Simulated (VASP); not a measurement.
# Si11GeO23 (a cell with a defect) in VASP: a series of runs

Runs on Si11GeO23 (a cell with a defect). Level: PBE. Tasks: single point.

All numbers are computed with VASP 6.6.1; they aren't measurements. Logs are shortened: lines on timing, memory, paths and dates and some standing lists are left out, and cuts for length are marked.

## (1) The cell of the first run

The cell holds a defect, 35 atoms: a = 7.454 Å, b = 7.454 Å, c = 10.042 Å, α = 70.32°, β = 70.32°, γ = 71.37°.

## (2) Single point, PBE

INCAR reads:

```
  ALGO = Normal
  EDIFF = 1E-6
  ENCUT = 520
  GGA = PE
  GGA_COMPAT = False
  ISIF = 2
  ISMEAR = -1
  LASPH = True
  LCHARG = True
  LELF = True
  LREAL = Auto
  LVHAR = True
  LWAVE = False
  NBANDS = 121
  NELM = 120
  PREC = Accurate
  SIGMA = 0.01
```

KPOINTS reads:

```
k-points
0
Gamma
  1 1 1
```

POSCAR reads:

```
Si11GeO23
1.0
   -2.5104095100      4.3481568300      5.5092742100
    5.0208190300      0.0000000000      5.5092742100
    5.0208190300      8.6963136500      0.0000000000
Si O Ge
11 23 1
Direct
    0.4207386346      0.9267080012      0.0231303102
    0.9355464611      0.3968631667      0.3042596405
    0.0067075126     -0.0082320328      0.2441623852
    0.4975235347      0.5029741334     -0.0110896823
    0.0817560893      0.5802997208      0.4740388707
    0.5734522570      0.0953592523      0.2032812664
    0.4175954181      0.9049132686      0.5391241415
    0.9191085426      0.4016438329      0.8031243115
   -0.0048322939     -0.0026657900      0.7447781707
    0.0645361657      0.5892655625      0.9718431246
    0.5661661074      0.1236256610      0.6953701553
    0.0379412685      0.4261135058      0.4129221368
    0.5451218153      0.9769588945      0.1048851148
    0.0063681923      0.8051886171      0.3860635939
    0.4937983530      0.3317423310      0.1420634499
    0.1912853568     -0.0603815440      0.1080746748
    0.7017898213      0.4256541510      0.3702757197
    0.3135499524      0.5297540515      0.4561862408
    0.8044283020      1.0459756916      0.1960872909
    0.5206829145      0.7052787535      0.0033104865
    1.0322229180      0.1770612356      0.2807328446
    0.4440574088      0.0231447856      0.3682164506
    0.9743149448      0.5592099222      0.1467285875
    0.0084165155      0.4359610752      0.9173941962
    0.5222999724      1.0039791125      0.6067279792
   -0.0232872726      0.8133394344      0.8885915371
    0.1830239940     -0.0643737008      0.6154491645
    0.6831681435      0.4256492374      0.8627058628
    0.3019416058      0.5468411598      0.9347014001
    0.7979846898      1.0664216927      0.6863167154
    0.5246058466      0.6721991678      0.5708546983
    1.0196573887      0.1795043789      0.7861192726
    0.4325943611      0.0873000735      0.8626791968
    0.9642345011      0.5595549637      0.6460191518
    0.5148718218      0.4555051818      0.5332048450
```

Potentials or basis: VASP PAW PBE potentials, release 64 (Si, O, Ge_d).

Launch:

```sh
$ cat potpaw_PBE.64/Si/POTCAR potpaw_PBE.64/O/POTCAR potpaw_PBE.64/Ge_d/POTCAR > POTCAR
$ mpirun -np 1 vasp_gam > vasp.out
```

OUTCAR:

```text
EDIFF = 1E-6
   ENCUT = 520
   GGA = PE
   ISIF = 2
   ISMEAR = -1
   LASPH = True
   LREAL = Auto
   NELM = 120
   PREC = Accurate

 ion  position               nearest neighbor table
   1  0.421  0.927  0.023-  13 1.62  16 1.62  20 1.63  33 1.65  11 3.09   3 3.14   4 3.14
   2  0.936  0.397  0.304-  17 1.61  12 1.63  21 1.63  23 1.64  10 3.10   5 3.12   3 3.12
   3  0.007  0.992  0.244-  14 1.62  21 1.62  19 1.62  16 1.63   2 3.12   1 3.14
   4  0.498  0.503  0.989-  29 1.62  28 1.63  20 1.63  15 1.63   8 3.07   6 3.08  10 3.14   1 3.14

   5  0.082  0.580  0.474-  18 1.61  14 1.63  12 1.63  34 1.63   8 3.09   2 3.12
   6  0.573  0.095  0.203-  22 1.62  19 1.62  13 1.63  15 1.64   4 3.08
   7  0.418  0.905  0.539-  22 1.62  27 1.63  31 1.63  25 1.64   9 3.14
   8  0.919  0.402  0.803-  34 1.62  32 1.63  28 1.63  24 1.63   4 3.07   5 3.09   9 3.10  10 3.13

   9  0.995  0.997  0.745-  27 1.62  26 1.62  32 1.62  30 1.63   8 3.10  10 3.14   7 3.14
  10  0.065  0.589  0.972-  23 1.62  26 1.63  29 1.63  24 1.63   2 3.10   8 3.13   4 3.14   9 3.14

  11  0.566  0.124  0.695-  25 1.62  30 1.62  33 1.62  35 2.45   1 3.09
  12  0.038  0.426  0.413-   2 1.63   5 1.63
  13  0.545  0.977  0.105-   1 1.62   6 1.63
  14  0.006  0.805  0.386-   3 1.62   5 1.63
  15  0.494  0.332  0.142-   4 1.63   6 1.64
  16  0.191  0.940  0.108-   1 1.62   3 1.63
  17  0.702  0.426  0.370-   2 1.61  35 1.78
[... 15 lines left out ...]
  33  0.433  0.087  0.863-  11 1.62   1 1.65
  34  0.964  0.560  0.646-   8 1.62   5 1.63
  35  0.515  0.456  0.533-  18 1.77  17 1.78  31 1.81  11 2.45

  LATTYP: Found a base centered monoclinic cell.
 ALAT       =    12.1085520629
 B/A-ratio  =     0.7181959996
 C/A-ratio  =     0.8293013073
 COS(beta)  =    -0.4146506542

  Lattice vectors:

 A1 = (   2.5104095100,  -4.3481568300,  -5.5092742100)
 A2 = (  -5.0208190300,   0.0000000000,  -5.5092742100)
 A3 = (   5.0208190300,   8.6963136500,   0.0000000000)

Analysis of symmetry for initial positions (statically):
=====================================================================
 Subroutine PRICEL returns:
 Original cell was already a primitive cell.

 Routine SETGRP: Setting up the symmetry group for a
 base centered monoclinic supercell.

 Subroutine GETGRP returns: Found  1 space group operations
 (whereof  1 operations were pure point group operations)
 out of a pool of  4 trial point group operations.

The static configuration has the point symmetry C_1 .

Analysis of symmetry for dynamics (positions and initial velocities):
=====================================================================
 Subroutine PRICEL returns:
 Original cell was already a primitive cell.

 Routine SETGRP: Setting up the symmetry group for a
 base centered monoclinic supercell.

 Subroutine GETGRP returns: Found  1 space group operations
 (whereof  1 operations were pure point group operations)
 out of a pool of  4 trial point group operations.

The dynamic configuration has the point symmetry C_1 .

 Subroutine INISYM returns: Found  1 space group operations
 (whereof  1 operations are pure point group operations),
 and found     1 'primitive' translations

----------------------------------------------------------------------------------------

                                     Primitive cell

  volume of cell :     481.0987

  direct lattice vectors                    reciprocal lattice vectors
    -2.510409510  4.348156830  5.509274210    -0.099585346  0.057495626  0.090756056
     5.020819030  0.000000000  5.509274210     0.099585346 -0.057495626  0.090756056
     5.020819030  8.696313650  0.000000000     0.049792673  0.086243439 -0.045378028

  length of vectors
     7.453906764  7.453906764 10.041638055     0.146491126  0.146491126  0.109436770

  position of ions in fractional coordinates (direct lattice)
     0.420738635  0.926708001  0.023130310
     0.935546461  0.396863167  0.304259640
     0.006707513  0.991767967  0.244162385
     0.497523535  0.502974133  0.988910318
     0.081756089  0.580299721  0.474038871
     0.573452257  0.095359252  0.203281266
[... 27 lines left out ...]
     0.964234501  0.559554964  0.646019152
     0.514871822  0.455505182  0.533204845

  ion indices of the primitive-cell ions
   primitive index   ion index
                 1           1
                 2           2
                 3           3
                 4           4
                 5           5
                 6           6
[... 27 lines left out ...]
                34          34
                35          35

----------------------------------------------------------------------------------------

 KPOINTS: k-points

Automatic generation of k-mesh.
 Grid dimensions read from file:
 generate k-points for:    1    1    1

 Generating k-lattice:

  Cartesian coordinates                     Fractional coordinates (reciprocal lattice)
    -0.099585346  0.057495626  0.090756056     1.000000000  0.000000000  0.000000000
     0.099585346 -0.057495626  0.090756056    -0.000000000  1.000000000  0.000000000
     0.049792673  0.086243439 -0.045378028     0.000000000  0.000000000  1.000000000

  Length of vectors
     0.146491126  0.146491126  0.109436770

  Shift w.r.t. Gamma in fractional coordinates (k-lattice)
     0.000000000  0.000000000  0.000000000

 Subroutine IBZKPT returns following result:
 ===========================================

 Found      1 irreducible k-points:

 Following reciprocal coordinates:
            Coordinates               Weight
  0.000000  0.000000  0.000000      1.000000
   k-points           NKPTS =      1   k-points in BZ     NKDIM =      1   number of bands    NBANDS=    121
   number of dos      NEDOS =    301   number of ions     NIONS =     35
   total plane-waves  NPLWV = 250880
   dimension x,y,z NGX =    56 NGY =   56 NGZ =   80
   dimension x,y,z NGXF=   112 NGYF=  112 NGZF=  160
   ions per type =              11  23   1
   NGX,Y,Z   is equivalent  to a cutoff of  12.49, 12.49, 13.24 a.u.
   NGXF,Y,Z  is equivalent  to a cutoff of  24.98, 24.98, 26.49 a.u.
 SYSTEM =  unknown system
   PREC   = accura    normal or accurate (medium, high low for compatibility)
   ISTART =      0    job   : 0-new  1-cont  2-samecut
   ICHARG =      2    charge: 1-file 2-atom 10-const
   ISPIN  =      1    spin polarized calculation?
   LNONCOLLINEAR =      F non collinear calculations
   LSORBIT =      F    spin-orbit coupling
   LASPH  =      T    aspherical Exc in radial PAW
   ENCUT  =  520.0 eV  38.22 Ry    6.18 a.u.  13.86 13.86 18.67*2*pi/ulx,y,z
   NELM   =    120;   NELMIN=  2; NELMDL= -5     # of ELM steps
   EDIFF  = 0.1E-05   stopping-criterion for ELM
   LREAL  =      T    real-space projection
   EDIFFG = 0.1E-04   stopping-criterion for IOM
   NSW    =      0    number of steps for IOM
   IBRION =     -1    ionic relax: 0-MD 1-quasi-New 2-CG
   NFREE  =      0    steps in history (QN), initial steepest desc. (CG)
   ISIF   =      2    stress and relaxation
   ISYM   =      2    0-nonsym 1-usesym 2-fastsym
   POTIM  = 0.5000    time-step for ionic-motion
   TEBEG  =    0.0;   TEEND  =   0.0 temperature during run
   PSTRESS=    0.0 pullay stress
   NELECT =     196.0000    total number of electrons
   NUPDOWN=      -1.0000    fix difference up-down
   EMIN   =  10.00;   EMAX   =-10.00  energy-range for DOS
   EFERMI =   0.00;   METHOD = LEGACY
   ISMEAR =    -1;   SIGMA  =   0.01  broadening in eV -4-tet -1-fermi 0-gaus
   EFERMI_NEDOS =   21; number of points for ismear=-14 and -15
   IALGO  =     38    algorithm
   IMIX   =      4    mixing-type and parameters
     AMIX     =   0.40;   BMIX     =  1.00
     AMIX_MAG =   1.60;   BMIX_MAG =  1.00
  volume/ion in A,a.u.               =      13.75        92.76
  Fermi-wavevector in a.u.,A,eV,Ry     =   1.213618  2.293406 20.039607  1.472870
  Thomas-Fermi vector in A             =   2.349065
   LORBIT       =      0    0 simple, 1 ext, 2 COOP (PROOUT), +10 PAW based schemes
   GGA     = PE    functional components
   LHFCALC =     F    Hartree Fock is set to
   AEXX    =    0.0000 exact exchange contribution
   IVDW    =     0    specifies the selected vdW correction
   LEPSILON=     F    determine dielectric tensor
   LRPA    =     F    only Hartree local field effects (RPA)
 non-spin polarized calculation
  energy-cutoff  :      520.00
  volume of cell :      481.10
 maximum number of plane-waves:      6470
 NGX is ok and might be reduce to    54
   NGX = 27   NGY = 27   NGZ = 37

 number of electron     196.0000013 magnetization

 Free energy of the ion-electron system (eV)
  ---------------------------------------------------
  ext. energy  EPLUGINS =         0.00000000
  ---------------------------------------------------
  free energy    TOTEN  =      -271.22357863 eV

  energy without entropy =     -271.22357863  energy(sigma->0) =     -271.22357863

 E-fermi :   1.1280     XC(G=0):  -8.8591

 val. band max:        0.8510229655   @ k =   0.0000   0.0000   0.0000
 cond. band min:       6.4231924460   @ k =   0.0000   0.0000   0.0000
 fundamental gap:      5.5721694806
 Fermi energy:         1.1280420337

 k-point     1 :       0.0000    0.0000    0.0000
  band No.  band energies     occupation
      1     -22.1625      2.00000
      2     -22.1162      2.00000
      3     -21.9054      2.00000
      4     -21.8926      2.00000
      5     -21.8776      2.00000
      6     -18.6620      2.00000
[... 102 lines left out ...]
    109       9.6877      0.00000
    110       9.7613      0.00000
 [bands above 110 left out]

------------------------ aborting loop because EDIFF is reached ----------------------------------------

  FORCE on cell =-STRESS in cart. coord.  units (eV):
  Direction    XX          YY          ZZ          XY          YZ          ZX
  --------------------------------------------------------------------------------------
  -------------------------------------------------------------------------------------
  Total        1.2733765     -0.3432993     -0.6571698      2.1341939      1.4902932     -3.6045972
  in kB        4.2406582     -1.1432713     -2.1885377      7.1073927      4.9630444    -12.0041988
  external PRESSURE =       0.3029497 kB  Pullay stress =       0.0000000 kB

 VOLUME and BASIS-vectors are now :
 -----------------------------------------------------------------------------
  energy-cutoff  :      520.00
  volume of cell :      481.10
      direct lattice vectors                 reciprocal lattice vectors
    -2.510409510  4.348156830  5.509274210    -0.099585346  0.057495626  0.090756056
     5.020819030  0.000000000  5.509274210     0.099585346 -0.057495626  0.090756056
     5.020819030  8.696313650  0.000000000     0.049792673  0.086243439 -0.045378028

 POSITION                                       TOTAL-FORCE (eV/Angst)
 -----------------------------------------------------------------------------------
      3.71274      2.03059      7.42345        -0.027594      0.009872     -0.005267
      1.17161      6.71384      7.34061         0.004571     -0.012726     -0.002861
      6.18854      2.15248      5.50088         0.014905     -0.048642     -0.003651
      6.24149     10.76318      5.51202        -0.005999     -0.004672     -0.008321
      5.08840      4.47788      3.64745         0.076767     -0.067327      0.000991
      0.05982      4.26126      3.68467        -0.011996      0.000461     -0.017580
[... 27 lines left out ...]
      3.63235      9.81063      8.39497         0.031352      0.009717     -0.011819
      3.67159      6.87566      5.34607        -0.005038      0.109652     -0.076236
 -----------------------------------------------------------------------------------
    total drift:                                0.000044      0.002749      0.007641

  FREE ENERGIE OF THE ION-ELECTRON SYSTEM (eV)
  ---------------------------------------------------
  free  energy   TOTEN  =      -271.2235786322 eV

  energy  without entropy=     -271.2235786322  energy(sigma->0) =     -271.22357863
```

It took 80 s on 1 thread of Intel Xeon (Emerald Rapids), shared host; peak memory 0.52 GiB.

Results:

```
Free energy            : -271.2236 eV
Pressure               : 0.0 GPa
Largest force          : 0.134 eV/Å
Band gap on the k mesh : 5.57 eV
```

Forces on the atoms (eV/Å):
```
Si  -0.028  0.010 -0.005
Si   0.005 -0.013 -0.003
Si   0.015 -0.049 -0.004
Si  -0.006 -0.005 -0.008
Si   0.077 -0.067  0.001
Si  -0.012  0.000 -0.018
Si   0.002  0.017  0.029
Si  -0.011  0.017  0.005
Si  -0.028  0.010  0.015
Si   0.013 -0.010  0.011
Si  -0.019 -0.018  0.074
O    0.054 -0.042 -0.045
O   -0.010 -0.008 -0.005
O    0.037 -0.057 -0.019
O    0.013 -0.024 -0.034
O    0.005  0.018 -0.003
O    0.050 -0.057 -0.050
O    0.019 -0.049  0.112
O    0.008 -0.023  0.029
O   -0.010  0.003 -0.027
O    0.022 -0.032  0.014
O   -0.039  0.045 -0.030
O    0.001  0.014  0.004
O    0.003 -0.017  0.009
O   -0.009 -0.009  0.020
O   -0.013  0.021  0.015
O   -0.036  0.042  0.023
O   -0.019  0.034 -0.009
O   -0.007 -0.001 -0.005
O   -0.018  0.038  0.007
O   -0.062  0.071 -0.049
O    0.007 -0.006  0.041
O   -0.026  0.027 -0.009
O    0.031  0.010 -0.012
Ge  -0.005  0.110 -0.076
```

Stress tensor (GPa, compression positive):
```
 0.42  0.71 -1.20
 0.71 -0.11  0.50
-1.20  0.50 -0.22
```

Caveat: the k points lie up to 0.92 Å⁻¹ apart.

## (3) Single point, PBE

Edit INCAR of step 2 so:

```diff
@@ -8,8 +8,7 @@
   LASPH = True
-  LCHARG = True
-  LELF = True
+  LCHARG = False
   LREAL = Auto
-  LVHAR = True
   LWAVE = False
   NBANDS = 121
+  NELECT = 194.0
   NELM = 120
```

KPOINTS is that of step 2.

POSCAR reads:

```
Si11GeO23
1.0
   -2.5104095100      4.3481568300      5.5092742100
    5.0208190300      0.0000000000      5.5092742100
    5.0208190300      8.6963136500      0.0000000000
Si O Ge
11 23 1
Direct
    0.4018668212      0.9412006534      0.0421268197
    0.9415622925      0.4144203134      0.2920556444
   -0.0019540683      0.0021246897      0.2629982873
    0.5086856937      0.5198684831      0.0143822810
    0.0683423879      0.5740828872      0.4595483489
    0.5945265366      0.0905787706      0.2001052917
    0.3782909782      0.9486378914      0.5277862189
    0.9114339274      0.4264584553      0.8043925995
   -0.0168578997      0.0166057793      0.7616538522
    0.1024008120      0.5783810582      0.9552011972
    0.5850917775      0.0161037473      0.7118035803
    0.1113484799      0.4368055754      0.3551067120
    0.5595780064      1.0068933056      0.0826980372
    0.0770480056      0.7969979788      0.3841316358
    0.5766899034      0.3253871780      0.1382532767
    0.1772700044      0.0340801582      0.1184456151
    0.7426191201      0.5421709866      0.3891089647
    0.3976153176      0.3365567068      0.5465393076
    0.8101437427      0.9787281893      0.2300559792
    0.4426447058      0.7047214915      0.0858836778
    0.9341979687      0.1875229267      0.3345957654
    0.4265288348      0.0461739026      0.3544473967
    0.9640263182      0.5273496211      0.1226598330
    0.0774056123      0.4505515903      0.8619997576
    0.5609782044      0.9355866217      0.5934947838
    0.0328463644      0.8118443921      0.8803239125
    0.1663786072      0.0488599078      0.6179614649
    0.6937289088      0.5520155829      0.8689961300
    0.3298845554      0.5124567083      0.9599228539
    0.7979807569      1.0301453475      0.6966785888
    0.3722884590      0.7169548372      0.5634021025
    0.9126724705      0.1986641170      0.8350693473
    0.4251970093      0.0230687524      0.8617493598
    0.9556956205      0.5248179080      0.6250861893
    0.5133913026      0.5171063244      0.4980532298
```

Potentials or basis: VASP PAW PBE potentials, release 64 (Si, O, Ge_d).

Launch:

```sh
$ cat potpaw_PBE.64/Si/POTCAR potpaw_PBE.64/O/POTCAR potpaw_PBE.64/Ge_d/POTCAR > POTCAR
$ mpirun -np 1 vasp_gam > vasp.out
```

Run time: 3.6 min. Hardware: 1 thread of Intel Xeon 8481C, shared host; peak memory 0.52 GiB.

It converged, with:

```
Free energy   : -272.3964 eV
Largest force : 0.095 eV/Å
```

Forces in eV/Å, atoms in the order of the input:
```
Si   0.017 -0.037  0.013
Si  -0.005  0.010  0.000
Si  -0.003  0.035 -0.013
Si  -0.002  0.011 -0.001
Si   0.008  0.044  0.016
Si  -0.019  0.010 -0.004
Si   0.023 -0.010  0.015
Si  -0.012 -0.036  0.007
Si   0.015 -0.014 -0.010
Si  -0.001  0.000  0.007
Si  -0.013 -0.019  0.024
O   -0.034 -0.024 -0.017
O    0.010  0.000 -0.001
O    0.015 -0.037  0.027
O   -0.001 -0.015  0.002
O   -0.010  0.007 -0.003
O    0.048 -0.001 -0.066
O   -0.001  0.002  0.011
O    0.015 -0.004  0.000
O   -0.004 -0.008 -0.001
O   -0.007 -0.005  0.000
O   -0.017 -0.002  0.013
O   -0.015  0.000  0.020
O    0.012  0.003  0.005
O   -0.007 -0.040 -0.029
O   -0.014 -0.012 -0.020
O   -0.009  0.014 -0.011
O    0.007  0.001 -0.012
O    0.016  0.005  0.011
O    0.005  0.040  0.027
O   -0.093 -0.001 -0.019
O   -0.001 -0.009  0.014
O    0.021  0.040 -0.021
O    0.014  0.051 -0.022
Ge   0.041  0.002  0.040
```

Levels at points of the mesh, in eV from the Fermi level:
| k point | band 95 | band 96 | band 97 | band 98 | band 99 | band 100 |
| --- | --- | --- | --- | --- | --- | --- |
| (0.00, 0.00, 0.00) | -0.45 | -0.34 | -0.33 | 2.93 | 4.47 | 5.08 |

Caveat: the k points lie up to 0.92 Å⁻¹ apart, too coarse for converged energies, forces and pressures; the cell carries a net charge on a neutralising background, which shifts energy and pressure; the cell is charged against a uniform background, so pressure and absolute levels hang on convention.

[end of part 1 of 2]
